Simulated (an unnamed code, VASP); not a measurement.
**Two plane-wave programs on La3MgTe2**

```
La Mg Te
1.0
     6.47968    0.00000    0.00000
    -3.23984    5.61157    0.00000
     0.00000    0.00000    8.99115
La Mg Te
3 1 2
Direct
  0.50000 0.00000 0.06188
  0.00000 0.50000 0.06188
  0.50000 0.50000 0.06188
  0.00000 0.00000 0.06172
  0.00000 0.00000 0.77961
  0.00000 0.00000 0.34418
```

Alike in both runs: functional PBE; k mesh 6 × 6 × 2; occupations gaussian, width 0.1 eV; no spin polarisation.

The unnamed code relaxed the structure, and its values are those at the end. VASP's run is a single point on that final structure, the one shown.

```csv
,VASP,unnamed code
version,VASP 6.6.1,unnamed code
potentials or method,"VASP PAW PBE potentials, release 64 (La, Mg, Te)","scalar-relativistic, plane waves, PAW"
plane-wave cutoff (eV),520,420
valence electrons in the cell,47,75
```

|  | VASP | unnamed code | unnamed code less VASP |
| --- | --- | --- | --- |
| gap on the k mesh at the Fermi level (eV) | none | none | - |
| pressure (GPa) | 0.0 | 0.1 | +0.05 |
| rms of the force components (eV/Å) | 0.008 | 0.008 | +0.0003 |

A gap of «none» marks a metal or a gap that the smearing closes. The functional is the same, so the differences come from potentials, cutoffs and numerics. VASP's potentials hold 47 valence electrons a cell and the unnamed code's 75, so a difference there can come from the potentials and not from the codes.

Spin-orbit coupling is off throughout.

How long it took:

- unnamed code: 8.1 min of wall time on 1 thread of an Arm Neoverse N1, started by `dft run input.yaml --threads 1 --pin off --max-ram 2560MiB --backend cpu --events-out ev --progress --plain --runs-dir out`.

Each time is that of a single run on a host shared with other jobs, which can slow it. The unnamed code's time covers its whole relaxation, of 18 steps. The unnamed code was a development build. These times show the scale of the cost.
